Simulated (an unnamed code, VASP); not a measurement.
## WC: VASP beside the unnamed code

Contents of INCAR:

```
ALGO = Normal
EDIFF = 1E-6
ENCUT = 1300
GGA = PE
GGA_COMPAT = False
ISIF = 2
ISMEAR = 0
LASPH = True
LCHARG = False
LREAL = False
LWAVE = False
NBANDS = 16
NELM = 120
PREC = Accurate
SIGMA = 0.15
```

Contents of KPOINTS:

```
k-points
0
Gamma
  24 24 24
```

POSCAR

```
WC
1.0
    2.9217716510      0.0000000000      0.0000000000
   -1.4608858255      2.5303284738      0.0000000000
    0.0000000000      0.0000000000      2.8470758829
W C
1 1
Direct
    0.0000000000      0.0000000000      0.0000000000
    0.6666666667      0.3333333333      0.5000000000
```

Input for the unnamed code:

```yaml
crystal:
  lattice:
    - [2.921771651, 0.0, 0.0]
    - [-1.4608858255, 2.5303284738, 0.0]
    - [0.0, 0.0, 2.8470758829]
  atoms:
    - { symbol: W, position: [0.0, 0.0, 0.0] }
    - { symbol: C, position: [0.6666666667, 0.3333333333, 0.5] }
basis:
  ecutwfc: 420
kpoints:
  mp_grid: { grid: [24, 24, 24] }
hamiltonian:
  xc: pbe
scf:
  occupations: { method: gaussian, width: 0.15 }
output:
  forces: true
  stress: true
  eigenvalues: true
  write_density: true
  write_potential: true
  elf: true
  volumetric_format: npy
```

Alike in both runs: task single point; functional PBE; k mesh 24 × 24 × 24; occupations gaussian, width 0.15 eV; no spin polarisation.

|  | VASP | unnamed code |
| --- | --- | --- |
| version | VASP 6.6.1 | unnamed code |
| potentials or method | VASP PAW PBE potentials, release 64 (W_sv, C_h) | scalar-relativistic, plane waves, PAW |
| plane-wave cutoff (eV) | 1300 | 420 |
| valence electrons in the cell | 18 | 18 |

```csv
,VASP,unnamed code,unnamed code less VASP
gap on the k mesh at the Fermi level (eV),none,none,-
pressure (GPa),1.0,0.0,-1.01
"traceless stress, the component that is largest in VASP (GPa)",0.00,-0.18,-0.187
```

A gap of «none» marks a metal or a gap that the smearing closes.

Neither program's run includes spin-orbit coupling.

Run times:

- unnamed code: 31 s of wall time on 1 thread of an Arm Neoverse V1, started by `dft run input.yaml --threads 1 --pin off --max-ram 2560MiB --backend cpu --events-out ev --progress --plain --runs-dir out`.

Each time is that of a single run on a host shared with other jobs, which can slow it. A run may also have computed things that aren't shown. The unnamed code was a development build. These times show the scale of the cost.
